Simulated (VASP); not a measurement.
# C in VASP: notebook

Runs on C. Level: PBEsol. Tasks: single point.

Program: VASP 6.6.1. These are calculated values, not measurements. Logs are shortened: lines on timing, memory, paths and dates and some standing lists are left out, and cuts for length are marked.

## 1. The cell of the first run

The cell holds a slab with vacuum, 13 atoms: a = 2.513 Å, b = 2.513 Å, c = 25.661 Å, α = 90.00°, β = 90.00°, γ = 90.00°.

## 2. Single point, PBEsol

INCAR

```
SYSTEM = C
  PREC = Accurate
  ENCUT = 520
  EDIFF = 1E-6
  ISMEAR = 0
  SIGMA = 0.05
  LREAL = .FALSE.
  LASPH = .TRUE.
  NELM = 100
  ALGO = Normal
  ISIF = 2
  LWAVE = .FALSE.
  LCHARG = .TRUE.
  LDIPOL = .TRUE.
  IDIPOL = 3
  DIPOL = 0.5 0.5 0.500
  GGA = PS
  LELF = .TRUE.
  LVHAR = .TRUE.
  LVACPOTAV = .TRUE.
  NBANDS = 38
```

KPOINTS

```
regular mesh
0
G
  11 11 1
  0 0 0
```

POSCAR

```
C
1.0
    2.5129226041      0.0000000000      0.0000000000
    0.0000000000      2.5129226041      0.0000000000
    0.0000000000      0.0000000000     25.6614276838
C
13
Direct
    0.0000000000      0.0000000000      0.2922674487
    0.5000000000      0.0000000000      0.3268895406
    0.5000000000      0.5000000000      0.3615116325
    0.0000000000      0.5000000000      0.3961337244
    0.0000000000      0.0000000000      0.4307558162
    0.5000000000      0.0000000000      0.4653779081
    0.5000000000      0.5000000000      0.5000000000
    0.0000000000      0.5000000000      0.5346220919
    0.0000000000      0.0000000000      0.5692441838
    0.5000000000      0.0000000000      0.6038662756
    0.5000000000      0.5000000000      0.6384883675
    0.0000000000      0.5000000000      0.6731104594
    0.0000000000      0.0000000000      0.7077325513
```

Potentials or basis: VASP PAW PBE potentials, release 64 (C).

The run is started by

```console
$ cat potpaw_PBE.64/C/POTCAR > POTCAR
$ mpirun -np 1 vasp_std > vasp.out
```

OUTCAR:

```text
SYSTEM = C
   PREC = Accurate
   ENCUT = 520
   EDIFF = 1E-6
   ISMEAR = 0
   LREAL = .FALSE.
   LASPH = .TRUE.
   NELM = 100
   ISIF = 2
   GGA = PS

 ion  position               nearest neighbor table
   1  0.000  0.000  0.292-   2 1.54   2 1.54
   2  0.500  0.000  0.327-   1 1.54   3 1.54   3 1.54   1 1.54
   3  0.500  0.500  0.362-   2 1.54   2 1.54   4 1.54   4 1.54
   4  0.000  0.500  0.396-   5 1.54   5 1.54   3 1.54   3 1.54
   5  0.000  0.000  0.431-   4 1.54   4 1.54   6 1.54   6 1.54
   6  0.500  0.000  0.465-   7 1.54   7 1.54   5 1.54   5 1.54
   7  0.500  0.500  0.500-   6 1.54   8 1.54   6 1.54   8 1.54
   8  0.000  0.500  0.535-   7 1.54   7 1.54   9 1.54   9 1.54
   9  0.000  0.000  0.569-  10 1.54  10 1.54   8 1.54   8 1.54
  10  0.500  0.000  0.604-   9 1.54   9 1.54  11 1.54  11 1.54
  11  0.500  0.500  0.638-  12 1.54  12 1.54  10 1.54  10 1.54
  12  0.000  0.500  0.673-  11 1.54  13 1.54  13 1.54  11 1.54
  13  0.000  0.000  0.708-  12 1.54  12 1.54

  LATTYP: Found a simple tetragonal cell.
 ALAT       =     2.5129226041
 C/A-ratio  =    10.2117859268

  Lattice vectors:

 A1 = (   2.5129226041,   0.0000000000,   0.0000000000)
 A2 = (   0.0000000000,   2.5129226041,   0.0000000000)
 A3 = (   0.0000000000,   0.0000000000,  25.6614276838)

Analysis of symmetry for initial positions (statically):
=====================================================================
 Subroutine PRICEL returns:
 Original cell was already a primitive cell.

 Routine SETGRP: Setting up the symmetry group for a
 simple tetragonal supercell.

 Subroutine GETGRP returns: Found  8 space group operations
 (whereof  8 operations were pure point group operations)
 out of a pool of 16 trial point group operations.

The static configuration has the point symmetry D_2d.

Analysis of symmetry for dynamics (positions and initial velocities):
=====================================================================
 Subroutine PRICEL returns:
 Original cell was already a primitive cell.

 Routine SETGRP: Setting up the symmetry group for a
 simple tetragonal supercell.

 Subroutine GETGRP returns: Found  8 space group operations
 (whereof  8 operations were pure point group operations)
 out of a pool of 16 trial point group operations.

The dynamic configuration has the point symmetry D_2d.

 Subroutine INISYM returns: Found  8 space group operations
 (whereof  8 operations are pure point group operations),
 and found     1 'primitive' translations

----------------------------------------------------------------------------------------

                                     Primitive cell

  volume of cell :     162.0463

  direct lattice vectors                    reciprocal lattice vectors
     2.512922604  0.000000000  0.000000000     0.397943016  0.000000000  0.000000000
     0.000000000  2.512922604  0.000000000     0.000000000  0.397943016  0.000000000
     0.000000000  0.000000000 25.661427684     0.000000000  0.000000000  0.038968993

  length of vectors
     2.512922604  2.512922604 25.661427684     0.397943016  0.397943016  0.038968993

  position of ions in fractional coordinates (direct lattice)
     0.000000000  0.000000000  0.292267449
     0.500000000  0.000000000  0.326889541
     0.500000000  0.500000000  0.361511632
     0.000000000  0.500000000  0.396133724
     0.000000000  0.000000000  0.430755816
     0.500000000  0.000000000  0.465377908
     0.500000000  0.500000000  0.500000000
     0.000000000  0.500000000  0.534622092
     0.000000000  0.000000000  0.569244184
     0.500000000  0.000000000  0.603866276
     0.500000000  0.500000000  0.638488368
     0.000000000  0.500000000  0.673110459
     0.000000000  0.000000000  0.707732551

  ion indices of the primitive-cell ions
   primitive index   ion index
                 1           1
                 2           2
                 3           3
                 4           4
                 5           5
                 6           6
                 7           7
                 8           8
                 9           9
                10          10
                11          11
                12          12
                13          13

----------------------------------------------------------------------------------------

 KPOINTS: regular mesh

Automatic generation of k-mesh.
 Grid dimensions read from file:
 generate k-points for:   11   11    1

 Generating k-lattice:

  Cartesian coordinates                     Fractional coordinates (reciprocal lattice)
     0.036176638  0.000000000  0.000000000     0.090909091  0.000000000  0.000000000
     0.000000000  0.036176638  0.000000000     0.000000000  0.090909091  0.000000000
     0.000000000  0.000000000  0.038968993     0.000000000  0.000000000  1.000000000

  Length of vectors
     0.036176638  0.036176638  0.038968993

  Shift w.r.t. Gamma in fractional coordinates (k-lattice)
     0.000000000  0.000000000  0.000000000

 Subroutine IBZKPT returns following result:
 ===========================================

 Found     21 irreducible k-points:

 Following reciprocal coordinates:
            Coordinates               Weight
  0.000000  0.000000  0.000000      1.000000
  0.090909  0.000000  0.000000      4.000000
  0.181818  0.000000  0.000000      4.000000
  0.272727  0.000000  0.000000      4.000000
  0.363636  0.000000  0.000000      4.000000
  0.454545  0.000000  0.000000      4.000000
[... 13 lines left out ...]
  0.454545  0.363636  0.000000      8.000000
  0.454545  0.454545  0.000000      4.000000
   k-points           NKPTS =     21   k-points in BZ     NKDIM =     21   number of bands    NBANDS=     38
   number of dos      NEDOS =    301   number of ions     NIONS =     13
   total plane-waves  NPLWV =  76800
   dimension x,y,z NGX =    20 NGY =   20 NGZ =  192
   dimension x,y,z NGXF=    40 NGYF=   40 NGZF=  384
   ions per type =              13
   NGX,Y,Z   is equivalent  to a cutoff of  13.23, 13.23, 12.44 a.u.
   NGXF,Y,Z  is equivalent  to a cutoff of  26.46, 26.46, 24.88 a.u.
 SYSTEM =  C
   PREC   = accura    normal or accurate (medium, high low for compatibility)
   ISTART =      0    job   : 0-new  1-cont  2-samecut
   ICHARG =      2    charge: 1-file 2-atom 10-const
   ISPIN  =      1    spin polarized calculation?
   LNONCOLLINEAR =      F non collinear calculations
   LSORBIT =      F    spin-orbit coupling
   LASPH  =      T    aspherical Exc in radial PAW
   ENCUT  =  520.0 eV  38.22 Ry    6.18 a.u.   4.67  4.67 47.71*2*pi/ulx,y,z
   NELM   =    100;   NELMIN=  2; NELMDL= -5     # of ELM steps
   EDIFF  = 0.1E-05   stopping-criterion for ELM
   LREAL  =      F    real-space projection
   EDIFFG = 0.1E-04   stopping-criterion for IOM
   NSW    =      0    number of steps for IOM
   IBRION =     -1    ionic relax: 0-MD 1-quasi-New 2-CG
   NFREE  =      0    steps in history (QN), initial steepest desc. (CG)
   ISIF   =      2    stress and relaxation
   ISYM   =      2    0-nonsym 1-usesym 2-fastsym
   POTIM  = 0.5000    time-step for ionic-motion
   TEBEG  =    0.0;   TEEND  =   0.0 temperature during run
   PSTRESS=    0.0 pullay stress
   NELECT =      52.0000    total number of electrons
   NUPDOWN=      -1.0000    fix difference up-down
   EMIN   =  10.00;   EMAX   =-10.00  energy-range for DOS
   EFERMI =   0.00;   METHOD = LEGACY
   ISMEAR =     0;   SIGMA  =   0.05  broadening in eV -4-tet -1-fermi 0-gaus
   EFERMI_NEDOS =   21; number of points for ismear=-14 and -15
   IALGO  =     38    algorithm
   IMIX   =      4    mixing-type and parameters
     AMIX     =   0.40;   BMIX     =  1.00
     AMIX_MAG =   1.60;   BMIX_MAG =  1.00
  volume/ion in A,a.u.               =      12.47        84.12
  Fermi-wavevector in a.u.,A,eV,Ry     =   1.120804  2.118012 17.091655  1.256201
  Thomas-Fermi vector in A             =   2.257453
   LORBIT       =      0    0 simple, 1 ext, 2 COOP (PROOUT), +10 PAW based schemes
   GGA     = PS    functional components
   LHFCALC =     F    Hartree Fock is set to
   AEXX    =    0.0000 exact exchange contribution
   IVDW    =     0    specifies the selected vdW correction
   LEPSILON=     F    determine dielectric tensor
   LRPA    =     F    only Hartree local field effects (RPA)
 non-spin polarized calculation
 Gauss-broadening in eV      SIGMA  =   0.05
  energy-cutoff  :      520.00
  volume of cell :      162.05
 maximum number of plane-waves:      4423
 NGX is ok and might be reduce to    20
   NGX =  9   NGY =  9   NGZ = 95

 dipolmoment           0.000000      0.000000      0.000000 electrons x Angstroem

 number of electron      52.0000006 magnetization

 dipolmoment           0.000000      0.000000     -0.000000 electrons x Angstroem

 Free energy of the ion-electron system (eV)
  ---------------------------------------------------
  ext. energy  EPLUGINS =         0.00000000
  ---------------------------------------------------
  free energy    TOTEN  =      -117.85525841 eV

  energy without entropy =     -117.85299071  energy(sigma->0) =     -117.85412456

 E-fermi :   0.3166     XC(G=0):  -6.9399

 val. band max:        0.2738028310   @ k =   0.4545   0.4545   0.0000
 cond. band min:       0.3374896138   @ k =   0.0909   0.0000   0.0000
 fundamental gap:      0.0636867827
 Fermi energy:         0.3166259903

 k-point     1 :       0.0000    0.0000    0.0000
  band No.  band energies     occupation
      1     -21.2664      2.00000
      2     -20.5350      2.00000
      3     -19.4495      2.00000
      4     -18.0219      2.00000
      5     -16.2799      2.00000
      6     -14.2665      2.00000
[... 30 lines left out ...]
     37       6.8561      0.00000
     38       7.4705      0.00000
[... 818 lines left out ...]
     37       9.7130      0.00000
     38      10.1440      0.00000

------------------------ aborting loop because EDIFF is reached ----------------------------------------

  FORCE on cell =-STRESS in cart. coord.  units (eV):
  Direction    XX          YY          ZZ          XY          YZ          ZX
  --------------------------------------------------------------------------------------
  -------------------------------------------------------------------------------------
  Total       -4.5610543     -4.5610543     -3.6791503      0.0000000      0.0000000      0.0000000
  in kB      -45.0958716    -45.0958716    -36.3763455      0.0000000      0.0000000      0.0000000
  external PRESSURE =     -42.1893629 kB  Pullay stress =       0.0000000 kB

 VOLUME and BASIS-vectors are now :
 -----------------------------------------------------------------------------
  energy-cutoff  :      520.00
  volume of cell :      162.05
      direct lattice vectors                 reciprocal lattice vectors
     2.512922604  0.000000000  0.000000000     0.397943016  0.000000000  0.000000000
     0.000000000  2.512922604  0.000000000     0.000000000  0.397943016  0.000000000
     0.000000000  0.000000000 25.661427684     0.000000000  0.000000000  0.038968993

 POSITION                                       TOTAL-FORCE (eV/Angst)
 -----------------------------------------------------------------------------------
      0.00000      0.00000      7.50000         0.000000     -0.000000      2.259205
      1.25646      0.00000      8.38845         0.000000     -0.000000     -2.415132
      1.25646      1.25646      9.27690         0.000000     -0.000000      0.237450
      0.00000      1.25646     10.16536        -0.000000     -0.000000     -0.142891
      0.00000      0.00000     11.05381        -0.000000      0.000000      0.017041
      1.25646      0.00000     11.94226        -0.000000     -0.000000     -0.013790
      1.25646      1.25646     12.83071        -0.000000      0.000000      0.000000
      0.00000      1.25646     13.71917         0.000000     -0.000000      0.013790
      0.00000      0.00000     14.60762        -0.000000     -0.000000     -0.017041
      1.25646      0.00000     15.49607        -0.000000     -0.000000      0.142891
      1.25646      1.25646     16.38452         0.000000     -0.000000     -0.237450
      0.00000      1.25646     17.27298        -0.000000     -0.000000      2.415132
      0.00000      0.00000     18.16143        -0.000000     -0.000000     -2.259205
 -----------------------------------------------------------------------------------
    total drift:                                0.000000      0.000000     -0.000000

  FREE ENERGIE OF THE ION-ELECTRON SYSTEM (eV)
  ---------------------------------------------------
  free  energy   TOTEN  =      -117.8552584103 eV

  energy  without entropy=     -117.8529907108  energy(sigma->0) =     -117.85412456

 vacuum level on the upper side and lower side of the slab         7.852         7.852
```

It took 1.8 min on 1 thread of Intel Xeon 6975P-C (Granite Rapids), shared host; peak memory 0.29 GiB.

What came out:

```yaml
Free_energy: -117.8553 eV
Largest_force: 2.415 eV/Å
Band_gap_on_the_k_mesh: zero (band 26 reaches 0.49 eV, above the bottom of band 27 at 0.27 eV)
```

Forces on the atoms (eV/Å):
```
C    0.000  0.000  2.259
C    0.000  0.000 -2.415
C    0.000  0.000  0.237
C    0.000  0.000 -0.143
C    0.000  0.000  0.017
C    0.000  0.000 -0.014
C    0.000  0.000  0.000
C    0.000  0.000  0.014
C    0.000  0.000 -0.017
C    0.000  0.000  0.143
C    0.000  0.000 -0.237
C    0.000  0.000  2.415
C    0.000  0.000 -2.259
```

Caveat: the PAW data sets were made with another functional, which shifts forces and pressure a little.

## 3. Single point, PBEsol

INCAR

```
PREC = Accurate
ENCUT = 520
EDIFF = 1E-6
ISMEAR = 0
SIGMA = 0.05
LREAL = F
LASPH = T
NELM = 80
ALGO = Normal
ISIF = 2
LWAVE = F
LCHARG = F
LDIPOL = T
IDIPOL = 3
DIPOL = 0.5 0.5 0.500
GGA = PS
NBANDS = 38
```

KPOINTS

```
regular mesh
0
Gamma
  11 11 1
```

POSCAR

```
C
1.0
    2.5129226041      0.0000000000      0.0000000000
    0.0000000000      2.5129226041      0.0000000000
    0.0000000000      0.0000000000     25.6614276838
C
13
Direct
    0.0000000000      0.0000000000      0.2952762522
    0.5000000000      0.0000000000      0.3258812442
    0.5000000000      0.5000000000      0.3618182860
    0.0000000000      0.5000000000      0.3960194021
    0.0000000000      0.0000000000      0.4307736218
    0.5000000000      0.0000000000      0.4653607705
    0.5000000000      0.5000000000      0.5000000002
    0.0000000000      0.5000000000      0.5346392295
    0.0000000000      0.0000000000      0.5692263778
    0.5000000000      0.0000000000      0.6039805978
    0.5000000000      0.5000000000      0.6381817140
    0.0000000000      0.5000000000      0.6741187566
    0.0000000000      0.0000000000      0.7047237474
```

Potentials or basis: VASP PAW PBE potentials, release 64 (C).

The run is started by

```console
$ cat potpaw_PBE.64/C/POTCAR > POTCAR
$ mpirun -np 1 vasp_std > vasp.out
```

Run time: 1.7 min. Hardware: 1 thread of Intel Xeon 6975P-C (Granite Rapids), shared host; peak memory 0.28 GiB.

Results (log left out):

```yaml
Free_energy: -118.0943 eV
Largest_force: 0.060 eV/Å
Band_gap_on_the_k_mesh: zero (band 26 reaches 0.72 eV, above the bottom of band 27 at 0.43 eV)
```

Forces on the atoms (eV/Å):
```
C    0.000  0.000 -0.060
C    0.000  0.000  0.010
C    0.000  0.000 -0.004
C    0.000  0.000  0.004
C    0.000  0.000 -0.001
C    0.000  0.000 -0.001
C    0.000  0.000  0.000
C    0.000  0.000  0.001
C    0.000  0.000  0.001
C    0.000  0.000 -0.004
C    0.000  0.000  0.004
C    0.000  0.000 -0.010
C    0.000  0.000  0.060
```

Levels at points of the mesh, in eV from the Fermi level:
```csv
k point,band 23,band 24,band 25,band 26,band 27,band 28,band 29,band 30
"(0.00, 0.00, 0.00)",-1.12,-1.12,-0.01,0.15,3.47,3.47,3.78,3.78
```

Caveat: the PAW data sets were made with another functional, which shifts forces and pressure a little.

[end of part 1 of 2]
